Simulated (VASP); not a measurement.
HfN:

```
CELL_PARAMETERS angstrom
0.00000 2.25586 2.25586
2.25586 0.00000 2.25586
2.25586 2.25586 0.00000
ATOMIC_POSITIONS crystal
Hf 0.00000 0.00000 0.00000
N 0.50000 0.50000 0.50000
```

```yaml
Program: VASP 6.6.1
Task: relaxation of cell and atoms
Functional: PBEsol
Potentials_or_basis: VASP PAW PBE potentials, release 64 (Hf_pv, N)
Cutoff: 600 eV
k_mesh: 16 × 16 × 16
Occupations: gaussian, width 0.1 eV
Spin: no spin polarisation
```

At the start: pressure -4.2 GPa; volume 11.48 Å³/atom.

Question: Where does the relaxation end?

Answer: Over 6 steps the energy falls by 2.2 meV/atom and the volume is 11.31 Å³/atom (-1.5 %); space group Fm-3m (No. 225, to 0.1 Å) before and after.

The path:
| step | energy change (eV) | largest force (eV/Å) | pressure (GPa) | volume (Å³) |
| --- | --- | --- | --- | --- |
| 1 | 0.0000 | 0.0000 | -4.17 | 22.96 |
| 2 | 0.0131 | 0.0000 | 8.98 | 21.98 |
| 3 | -0.0044 | 0.0000 | -0.03 | 22.63 |
| 4 | -0.0044 | 0.0000 | 0.05 | 22.62 |
| 5 | -0.0044 | 0.0000 | -0.08 | 22.63 |
| 6 | -0.0044 | 0.0000 | 0.00 | 22.62 |

Final structure:
```yaml
crystal:
  lattice:
    - [0.00000, 2.24480, 2.24480]
    - [2.24480, 0.00000, 2.24480]
    - [2.24480, 2.24480, 0.00000]
  atoms:
    - { symbol: Hf, position: [0.00000, 0.00000, 0.00000] }
    - { symbol: N, position: [0.50000, 0.50000, 0.50000] }
```

Caveat: the PAW data sets were made with another functional, which shifts forces and pressure a little; an odd number of electrons without spin polarisation forces a metal; a magnetic or distorted state may lie lower.

Cost: the PBEsol cell relaxation behind this (2 atoms in its input) needed 2.5 min (wall time) on one MPI rank of Intel Xeon 8481C. The command was `mpirun -np 1 vasp_std > vasp.out`. The host was shared, so the time is rough.
